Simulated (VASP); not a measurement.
Crystal: SnTe.

```
Sn Te
1.0
     0.00000    3.18935    3.18935
     3.18935    0.00000    3.18935
     3.18935    3.18935    0.00000
Sn Te
1 1
Direct
  0.00000 0.00000 0.00000
  0.50000 0.50000 0.50000
```

Base run:

| Item | Value |
| --- | --- |
| Program | VASP 6.6.1 |
| Functional | LDA |
| Potentials or basis | VASP PAW LDA potentials, release 64 (Sn_d, Te) |
| Cutoff | 500 eV |
| k mesh | 6 × 6 × 6 |
| Occupations | fermi-dirac, width 0.02 eV |
| Spin | no spin polarisation |

Its results: band gap on the k mesh 0.02 eV; pressure -3.0 GPa.

**Question.** The run is repeated on the same cell with these changes: functional from LDA to PBEsol; potentials or basis from VASP PAW LDA potentials, release 64 (Sn_d, Te) to VASP PAW PBE potentials, release 64 (Sn_d, Te). What comes out?

**Answer.** Band gap on the k mesh 0.04 eV; pressure -1.9 GPa.

Caveats: semilocal functionals underestimate gaps, and a narrow one can read as zero; spin-orbit coupling is left out, which moves the levels of the heavy elements; the PAW data sets were made with another functional, which shifts forces and pressure a little (at least some runs).

A k mesh can miss the band edges.

Wall-clock times with 2 atoms in the input: LDA single point, 6.7 s; PBEsol single point, 8 s. They ran on one MPI rank of Intel Xeon 8481C. Launch command: `mpirun -np 1 vasp_std > vasp.out`. The times give a sense of scale, and aren't a controlled comparison. The hosts were shared, so the times are rough.
